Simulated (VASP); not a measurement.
Write the native input for VASP 6.6.1 that does the following.

* Task: single point
* Functional: LDA
* Potentials or basis: VASP PAW LDA potentials, release 64 (Mg, O, F)
* Cutoff: 520 eV
* k mesh: 1 × 1 × 1, shifted
* Occupations: fermi-dirac, width 0.01 eV
* Spin: collinear spin
* Fixed moment: 1 μB
* Dipole correction: no
* Further INCAR settings: LREAL = Auto; ALGO = Normal; EDIFF = 1e-06; NBANDS = 94

The structure of Mg16O16F (a cell with a defect) lies in POSCAR:

```
Mg16O16F
1.0
   -4.2543812300      4.2543812300      4.2543812300
    4.2543812300     -4.2543812300      4.2543812300
    4.2543812300      4.2543812300     -4.2543812300
Mg O F
16 16 1
Direct
    0.0045242000      0.0051117100      0.0046863000
    0.0058801300      0.2570647700      0.7553295800
    0.0065990100      0.5063414800      0.5059414000
    0.0059063500      0.7557226900      0.2566390500
    0.2565388400      0.0064830200      0.7553265700
    0.2403290200      0.2409129500      0.5057183400
    0.2403532300      0.5060218700      0.2405026100
    0.2565043600      0.7557238600      0.0060774100
    0.5058443600      0.0071542200      0.5059916500
    0.5055960100      0.2409335500      0.2404922200
    0.5058212100      0.5063592600      0.0067573300
    0.5012309200      0.7710193100      0.7706401900
    0.7551726600      0.0064676200      0.2566642000
    0.7551810500      0.2570619800      0.0060274800
    0.7704832800      0.5018123500      0.7706420400
    0.7705062000      0.7710579400      0.5013859900
    0.0064718500      0.0070199500      0.5066395100
   -0.0141498100      0.2486814800      0.2482858300
    0.0064846700      0.5070541400      0.0066284000
    0.0286382100      0.7620102300      0.7616226500
    0.2480839100     -0.0135324100      0.2482299300
    0.2481204400      0.2486605500     -0.0139913300
    0.2587004500      0.5068211000      0.7550229500
    0.2587084300      0.7554196700      0.5063923600
    0.5064746900      0.0070001400      0.0065974200
    0.5062815500      0.2592746900      0.7550289700
    0.3927349900      0.3931945200      0.3928903200
    0.5062397200      0.7554193500      0.2588535900
    0.7614477600      0.0291631300      0.7615823800
    0.7548876200      0.2592832600      0.5064381500
    0.7548788500      0.5068323200      0.2588580800
    0.7614673800      0.7619958700      0.0287676700
    0.6516060300      0.6521673300      0.6517269300
```

One way to write it, as run:

INCAR

```
PREC = Accurate ; ENCUT = 520
EDIFF = 1E-6 ; ISMEAR = -1
SIGMA = 0.01 ; LREAL = Auto
LASPH = True ; NELM = 200
ALGO = Normal ; ISIF = 2
LWAVE = False ; LCHARG = False
ISPIN = 2 ; MAGMOM = 0 0 0 0 0 0 0 0 0 0 0 0 0 0 0 0 0.01 0.05 0.01 0.01 0.05 0.05 0 0 0.01 0 0.62 0 0.01 0 0 0.01 0.18
LORBIT = 11 ; NUPDOWN = 1.0
NBANDS = 94 ; GGA_COMPAT = False
```

KPOINTS

```
Automatic mesh
0
Gamma
  1 1 1
  0.25 0.25 0.25
```

Potentials or basis: VASP PAW LDA potentials, release 64 (Mg, O, F).

Run with:

```console
$ cat potpaw_LDA.64/Mg/POTCAR potpaw_LDA.64/O/POTCAR potpaw_LDA.64/F/POTCAR > POTCAR
$ mpirun -np 1 vasp_std > vasp.out
```

It gave:

```json
{"Pressure": "-3.8 GPa", "Largest force": "0.104 eV/Å", "Net moment": "1.00 μB per cell", "Site moments": "Mg -0.00, +0.00 (each value once); O +0.01, +0.04, +0.00, +0.54 (each value once); F +0.16 μB", "Valence electrons inside the program's atomic spheres": "Mg 0.37, 0.43, 0.41, 0.45 (each value once); O 5.09, 5.05, 5.06, 5.01 (each value once); F 6.17"}
```

Caveat: the k points lie up to 1.04 Å⁻¹ apart, too coarse for converged energies, forces and pressures; the total moment is fixed, so each spin has its own Fermi level and the state may be an excited one.

Run time: 2.8 min on 1 thread of Intel(R) Xeon(R) Processor (Emerald Rapids), with other jobs on the host, peak memory 0.38 GiB.
